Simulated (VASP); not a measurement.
**Co: single point with RPBE**

Crystal: Co.

```
Co
1.0
     0.00000    2.45276    2.45276
     2.45276    0.00000    2.45276
     2.45276    2.45276    0.00000
Co
2
Cartesian
  0.6132 0.6132 0.6132
  4.2923 4.2923 4.2923
```

This isn't the form of Co at room conditions, which is hcp.

- Program: VASP 6.6.1
- Task: single point
- Functional: RPBE
- Potentials or basis: VASP PAW PBE potentials, release 64 (Co_sv)
- Cutoff: 690 eV
- k mesh: 12 × 12 × 12
- Occupations: fermi-dirac, width 0.1 eV
- Spin: no spin polarisation
- Dipole correction: no
- Further INCAR settings: ALGO = Normal; EDIFF = 1e-06; NBANDS = 24

```yaml
Pressure: 4.4 GPa
Band_gap_on_the_k_mesh: zero (bands 17 and 18 overlap by 0.75 eV)
```

Levels at points of the mesh, in eV from the Fermi level:
| k point | band 15 | band 16 | band 17 | band 18 | band 19 | band 20 |
| --- | --- | --- | --- | --- | --- | --- |
| (0.00, 0.00, 0.00) | -1.05 | -1.05 | -1.05 | 0.30 | 0.30 | 13.32 |
| (0.50, 0.00, 0.00) | -1.56 | -0.59 | -0.59 | 0.10 | 0.10 | 1.50 |
| (0.50, 0.50, 0.00) | -1.34 | -1.34 | 0.27 | 0.27 | 1.87 | 1.87 |

Run time: 35 s on 1 thread of Intel(R) Xeon(R) 6975P-C (Granite Rapids), with other jobs on the host, peak memory 0.19 GiB.

Caveat: the cell stands under pressure; the PAW data sets were made with another functional, which shifts forces and pressure a little; the run has no spin polarisation. Spin polarisation is off, so any magnetic state and its effect on volume and gap are missing.
